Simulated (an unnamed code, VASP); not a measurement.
Pt: VASP beside the unnamed code

```
Pt
1.0
     0.00000    2.02172    2.02172
     2.02172    0.00000    2.02172
     2.02172    2.02172    0.00000
Pt
1
Cartesian
  0.0000 0.0000 0.0000
```

Alike in both runs: task single point; functional LDA; k mesh 22 × 22 × 22; occupations gaussian, width 0.15 eV; no spin polarisation.

|  | VASP | unnamed code |
| --- | --- | --- |
| version | VASP 6.6.1 | unnamed code |
| potentials or method | VASP PAW LDA potentials, release 64 (Pt), cutoff 520 eV | scalar-relativistic, plane waves, PAW |
| valence electrons in the cell | 10 | 18 |

```csv
,VASP,unnamed code,unnamed code less VASP
gap on the k mesh at the Fermi level (eV),none,none,-
pressure (GPa),-25.1,-25.6,-0.51
```

LDA's correlation is that of Perdew and Zunger in VASP and of Perdew and Wang (1992) in the unnamed code. A gap of «none» marks a metal or a gap that the smearing closes. VASP's potentials hold 10 valence electrons a cell and the unnamed code's 18, so a difference there can come from the potentials and not from the codes.

Spin-orbit coupling is off throughout.

Cost of the runs:

- unnamed code: 2 s of wall time on 1 thread of an Intel Xeon 6975P-C (Granite Rapids), started by `dft run input.yaml --threads 1 --pin off --max-ram 2048MiB --backend cpu --events-out ev --progress --plain --runs-dir out`.

Each time is that of a single run on a host shared with other jobs, which can slow it. A time includes anything else that the run computed. The unnamed code was a development build. These times show the scale of the cost.
